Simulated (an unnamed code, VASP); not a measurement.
## WS2: VASP beside the unnamed code

Contents of INCAR:

```
  ALGO = Normal
  EDIFF = 1E-6
  ENCUT = 520
  GGA = PE
  ISIF = 2
  ISMEAR = 0
  IVDW = 12
  LASPH = True
  LCHARG = True
  LELF = True
  LREAL = False
  LVHAR = True
  LWAVE = False
  NBANDS = 20
  NELM = 100
  PREC = Accurate
  SIGMA = 0.05
```

Contents of KPOINTS:

```
k-points
0
Gamma
  12 12 12
```

File POSCAR:

```
WS2
1.0
    1.5470500000      0.8931897339      6.0395756060
   -1.5470500000      0.8931897339      6.0395756060
    0.0000000000     -1.7863794679      6.0395756060
W S
1 2
Direct
    0.9993440419      0.9993440419      0.9993440419
    0.7527816504      0.7527816504      0.7527816504
    0.5791743077      0.5791743077      0.5791743077
```

Input for the unnamed code:

```yaml
crystal:
  lattice:
    - [1.54705, 0.8931897339, 6.039575606]
    - [-1.54705, 0.8931897339, 6.039575606]
    - [0.0, -1.7863794679, 6.039575606]
  atoms:
    - { symbol: W, position: [0.9993440419, 0.9993440419, 0.9993440419] }
    - { symbol: S, position: [0.7527816504, 0.7527816504, 0.7527816504] }
    - { symbol: S, position: [0.5791743077, 0.5791743077, 0.5791743077] }
basis:
  ecutwfc: 420
kpoints:
  mp_grid: { grid: [12, 12, 12] }
hamiltonian:
  xc: pbe
  pseudopotentials: { kind: paw, paw: { folder: soft_1 } }
  dispersion: d3bj
scf:
  occupations: { method: gaussian, width: 0.05 }
output:
  forces: true
  stress: true
  eigenvalues: true
```

Alike in both runs: task single point; functional PBE; dispersion D3(BJ); k mesh 12 × 12 × 12; occupations gaussian, width 0.05 eV; no spin polarisation.

|  | VASP | unnamed code |
| --- | --- | --- |
| version | VASP 6.6.1 | unnamed code |
| potentials or method | VASP PAW PBE potentials, release 64 (W_sv, S) | scalar-relativistic, plane waves, PAW |
| plane-wave cutoff (eV) | 520 | 420 |
| valence electrons in the cell | 26 | 26 |

```csv
,VASP,unnamed code,unnamed code less VASP
gap on the k mesh at the Fermi level (eV),0.95,0.93,-0.018
least direct gap on the mesh (eV),2.17,2.16,-0.004
pressure (GPa),7.2,7.3,+0.06
"traceless stress, the component that is largest in VASP (GPa)",-2.29,-2.28,+0.011
rms of the force components (eV/Å),0.225,0.225,-0.0003
```

Atom by atom the forces differ by 0.000 eV/Å (rms over components).

Spin-orbit coupling is off throughout.

Time and hardware:

|  | VASP | unnamed code |
| --- | --- | --- |
| wall time | not given | 18 s |
| run on | 1 core | 1 thread |
| processor | Intel Xeon 6975P-C (Granite Rapids) | Arm Neoverse V1 |
| launch command | `mpirun -np 1 vasp_std > vasp.out` | `dft run input.yaml --threads 1 --pin off --max-ram 2048MiB --backend cpu --events-out ev --progress --plain --runs-dir out` |

Each time is that of a single run on a shared host, so it is rough. A run may also have computed things that aren't shown. The unnamed code was a development build.
